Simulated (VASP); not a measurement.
# InSb (F-43m) in VASP: a series of runs, part 2 of 2

VASP 6.6.1. Earlier steps stand in the parts before.

### Step 3. Relaxation of cell and atoms, r2SCAN

This run uses another cell than the first one, of 33.98 Å³/atom.

POSCAR

```
InSb
1.0
    0.0000000000      3.2391000000      3.2391000000
    3.2391000000      0.0000000000      3.2391000000
    3.2391000000      3.2391000000      0.0000000000
In Sb
1 1
Direct
    0.0000000000      0.0000000000      0.0000000000
    0.7500000000      0.7500000000      0.7500000000
```

INCAR.step1

```
PREC = Accurate ; ENCUT = 600
ISMEAR = -1 ; SIGMA = 0.1
LREAL = False ; LASPH = True
NELM = 80 ; GGA = PE
ALGO = Normal ; EDIFF = 1E-4
LWAVE = True ; LCHARG = False
```

INCAR.step2

```
PREC = Accurate ; ENCUT = 600
EDIFF = 1E-6 ; ISMEAR = -1
SIGMA = 0.1 ; LREAL = False
LASPH = True ; NELM = 80
ALGO = Normal ; ISIF = 3
LWAVE = False ; LCHARG = False
METAGGA = R2SCAN ; LMIXTAU = True
IBRION = 2 ; NSW = 100
EDIFFG = -0.002 ; ISTART = 1
```

KPOINTS

```
Automatic mesh
0
Gamma
  10 10 10
```

Potentials or basis: VASP PAW PBE potentials, release 64 (In_d, Sb).

Run with:

```
cat potpaw_PBE.64/In_d/POTCAR potpaw_PBE.64/Sb/POTCAR > POTCAR
cp INCAR.step1 INCAR
mpirun -np 1 vasp_std > vasp.out
cp INCAR.step2 INCAR
mpirun -np 1 vasp_std > vasp.out
```

OUTCAR:

```text
PREC = Accurate
   ENCUT = 600
   EDIFF = 1E-6
   ISMEAR = -1
   LREAL = False
   LASPH = True
   NELM = 80
   ISIF = 3
   METAGGA = R2SCAN
   IBRION = 2
   NSW = 100
   EDIFFG = -0.002
   ISTART = 1

 ion  position               nearest neighbor table
   1  0.000  0.000  0.000-   2 2.81   2 2.81   2 2.81   2 2.81
   2  0.750  0.750  0.750-   1 2.81   1 2.81   1 2.81   1 2.81

  LATTYP: Found a face centered cubic cell.
 ALAT       =     6.4782000000

  Lattice vectors:

 A1 = (   0.0000000000,   3.2391000000,   3.2391000000)
 A2 = (   3.2391000000,   0.0000000000,   3.2391000000)
 A3 = (   3.2391000000,   3.2391000000,   0.0000000000)

Analysis of symmetry for initial positions (statically):
=====================================================================
 Subroutine PRICEL returns:
 Original cell was already a primitive cell.

 Routine SETGRP: Setting up the symmetry group for a
 face centered cubic supercell.

 Subroutine GETGRP returns: Found 24 space group operations
 (whereof 24 operations were pure point group operations)
 out of a pool of 48 trial point group operations.

The static configuration has the point symmetry T_d .

Analysis of symmetry for dynamics (positions and initial velocities):
=====================================================================
 Subroutine PRICEL returns:
 Original cell was already a primitive cell.

 Routine SETGRP: Setting up the symmetry group for a
 face centered cubic supercell.

 Subroutine GETGRP returns: Found 24 space group operations
 (whereof 24 operations were pure point group operations)
 out of a pool of 48 trial point group operations.

The dynamic configuration has the point symmetry T_d .

 Subroutine INISYM returns: Found 24 space group operations
 (whereof 24 operations are pure point group operations),
 and found     1 'primitive' translations

----------------------------------------------------------------------------------------

                                     Primitive cell

  volume of cell :      67.9678

  direct lattice vectors                    reciprocal lattice vectors
     0.000000000  3.239100000  3.239100000    -0.154363867  0.154363867  0.154363867
     3.239100000  0.000000000  3.239100000     0.154363867 -0.154363867  0.154363867
     3.239100000  3.239100000  0.000000000     0.154363867  0.154363867 -0.154363867
[... 101 lines left out ...]
   IALGO  =     38    algorithm
   IMIX   =      4    mixing-type and parameters
     AMIX     =   0.40;   BMIX     =  1.00
     AMIX_MAG =   1.60;   BMIX_MAG =  1.00
  volume/ion in A,a.u.               =      33.98       229.33
  Fermi-wavevector in a.u.,A,eV,Ry     =   1.051311  1.986690 15.037912  1.105255
  Thomas-Fermi vector in A             =   2.186349
   LORBIT       =      0    0 simple, 1 ext, 2 COOP (PROOUT), +10 PAW based schemes
   METAGGA = R2SCAN    functional components
   LHFCALC =     F    Hartree Fock is set to
   AEXX    =    0.0000 exact exchange contribution
   IVDW    =     0    specifies the selected vdW correction
   LEPSILON=     F    determine dielectric tensor
   LRPA    =     F    only Hartree local field effects (RPA)
 conjugate gradient relaxation of ions
 non-spin polarized calculation
  energy-cutoff  :      600.00
  volume of cell :       67.97
 maximum number of plane-waves:      2288
 NGX is ok and might be reduce to    40

--------------------------------------- Ionic step        1  -------------------------------------------

 number of electron      18.0000001 magnetization

 Free energy of the ion-electron system (eV)
  ---------------------------------------------------
  ext. energy  EPLUGINS =         0.00000000
  ---------------------------------------------------
  free energy    TOTEN  =       -48.75581887 eV

  energy without entropy =      -48.75500838  energy(sigma->0) =      -48.75541363

 E-fermi :   5.1997     XC(G=0):  -9.2447

 val. band max:        5.1674730569   @ k =   0.0000   0.0000   0.0000
 cond. band min:       5.7634597503   @ k =   0.5000   0.0000   0.0000
 fundamental gap:      0.5959866934
 Fermi energy:         5.1996769562

 k-point     1 :       0.0000    0.0000    0.0000
  band No.  band energies     occupation
      1     -10.1689      2.00000
      2     -10.1689      2.00000
      3     -10.1689      2.00000
      4     -10.0667      2.00000
      5     -10.0667      2.00000
      6      -6.1989      2.00000
      7       4.9259      1.87838
      8       4.9259      1.87838
      9       4.9259      1.87838
     10       5.1675      1.15964
     11       8.1426      0.00000
     12       8.1426      0.00000
     13       8.1426      0.00000
[... 439 lines left out ...]
--------------------------------------- Ionic step        3  -------------------------------------------

 number of electron      17.9999998 magnetization

 Free energy of the ion-electron system (eV)
  ---------------------------------------------------
  ext. energy  EPLUGINS =         0.00000000
  ---------------------------------------------------
  free energy    TOTEN  =       -48.76898829 eV

  energy without entropy =      -48.76794961  energy(sigma->0) =      -48.76846895

 E-fermi :   4.7813     XC(G=0):  -9.0819

 val. band max:        4.5629308565   @ k =   0.0000   0.0000   0.0000
 cond. band min:       5.3096100229   @ k =   0.5000   0.0000   0.0000
 fundamental gap:      0.7466791664
 Fermi energy:         4.7812577855

 k-point     1 :       0.0000    0.0000    0.0000
  band No.  band energies     occupation
      1     -10.4772      2.00000
      2     -10.4772      2.00000
      3     -10.4772      2.00000
      4     -10.3860      2.00000
      5     -10.3860      2.00000
      6      -6.3453      2.00000
      7       4.5442      1.82914
      8       4.5442      1.82914
      9       4.5442      1.82914
     10       4.5629      1.79747
     11       7.7665      0.00000
     12       7.7665      0.00000
     13       7.7665      0.00000
[... 397 lines left out ...]
  FREE ENERGIE OF THE ION-ELECTRON SYSTEM (eV)
  ---------------------------------------------------
  free  energy   TOTEN  =       -48.7689882889 eV

  energy  without entropy=      -48.7679496119  energy(sigma->0) =      -48.76846895

 reached required accuracy - stopping structural energy minimisation
```

OUTCAR.step1:

```text
PREC = Accurate
   ENCUT = 600
   ISMEAR = -1
   LREAL = False
   LASPH = True
[... 605 lines left out ...]
      0.00000      0.00000      0.00000        -0.000000      0.000000     -0.000000
      4.85865      4.85865      4.85865         0.000000     -0.000000      0.000000
 -----------------------------------------------------------------------------------
    total drift:                                0.000000      0.000000      0.000000

  FREE ENERGIE OF THE ION-ELECTRON SYSTEM (eV)
  ---------------------------------------------------
  free  energy   TOTEN  =        -6.9064637880 eV

  energy  without entropy=       -6.9049634204  energy(sigma->0) =       -6.90571360
```

It took 6.7 min on 1 thread of Intel Xeon Platinum 8488C (Sapphire Rapids), shared host; peak memory 0.3 GiB.

What came out:

```
Free energy                           : -48.7690 eV
Relaxed volume                        : 35.24 Å³/atom
Relaxed cell                          : a = 4.637 Å, b = 4.637 Å, c = 4.637 Å, α = 60.00°, β = 60.00°, γ = 60.00°
Space group after relaxing (to 0.1 Å) : F-43m (No. 216)
Energy gained by relaxing             : 6.6 meV/atom
Ionic steps                           : 3
Pressure after relaxing               : 0.0 GPa
Band gap on the k mesh                : 0.02 eV
```

Step by step:
| step | energy change (eV) | largest force (eV/Å) | pressure (GPa) | volume (Å³) |
| --- | --- | --- | --- | --- |
| 1 | 0.0000 | 0.0000 | 1.73 | 67.97 |
| 2 | -0.0107 | 0.0000 | -0.72 | 71.64 |
| 3 | -0.0132 | 0.0000 | 0.01 | 70.49 |

Final structure:
```yaml
crystal:
  lattice:
    - [0.00000, 3.27861, 3.27861]
    - [3.27861, 0.00000, 3.27861]
    - [3.27861, 3.27861, 0.00000]
  atoms:
    - { symbol: In, position: [0.00000, 0.00000, 0.00000] }
    - { symbol: Sb, position: [0.75000, 0.75000, 0.75000] }
```

Caveat: the smearing spreads over this small gap; semilocal functionals underestimate gaps, and a narrow one can read as zero; the PAW data sets were made with another functional, which shifts forces and pressure a little; spin-orbit coupling is left out, which moves the levels of the heavy elements.

The gap in the log of VASP goes by the Fermi energy; the results here count the filled bands.